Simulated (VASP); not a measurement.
Here is a VASP 6.6.1 calculation.

The input INCAR:

```
SYSTEM = CoSi2
  ALGO = Normal
  EDIFF = 1E-7
  ENCUT = 520
  GGA = PS
  ISIF = 2
  ISMEAR = 0
  LASPH = .TRUE.
  LCHARG = .FALSE.
  LREAL = .FALSE.
  LWAVE = .FALSE.
  NBANDS = 26
  NELM = 60
  PREC = Accurate
  SIGMA = 0.1
```

Contents of KPOINTS:

```
k-points
0
G
  10 10 8
  0 0 0
```

Contents of POSCAR:

```
CoSi2
1.0
    2.6409913574      2.6409913574      0.0000000000
   -2.6409913574      2.6409913574      0.0000000000
    0.0000000000      0.0000000000      5.3921955512
Co Si
2 4
Direct
    0.0000000000      0.0000000000      0.0000000000
    0.5000000000      0.5000000000      0.5000000000
    0.0000000000      0.5000000000      0.7500000000
    0.5000000000      0.0000000000      0.7500000000
    0.5000000000      0.0000000000      0.2500000000
    0.0000000000      0.5000000000      0.2500000000
```

Potentials or basis: VASP PAW PBE potentials, release 64 (Co, Si).

Command:

```sh
$ cat potpaw_PBE.64/Co/POTCAR potpaw_PBE.64/Si/POTCAR > POTCAR
$ mpirun -np 1 vasp_std > vasp.out
```

What does it give for the band gap on the k mesh?

Zero (bands 17 and 18 overlap by 3.27 eV).

What does it give for the pressure?

-0.5 GPa.

Stress tensor (GPa, compression positive):
```
 0.13  0.00  0.00
 0.00  0.13  0.00
 0.00  0.00 -1.86
```

Caveat: the cell differs from its parent crystal (uniaxial strain along c: +1.5 %, then relaxed in part); the PAW data sets were made with another functional, which shifts forces and pressure a little; the run has no spin polarisation. Spin polarisation is off, so any magnetic state and its effect on volume and gap are missing.

The PBEsol single point behind this (6 atoms in its input) needed 4.9 min of wall time on one MPI rank of Intel Xeon 8259CL. The host was shared, so the time is rough.
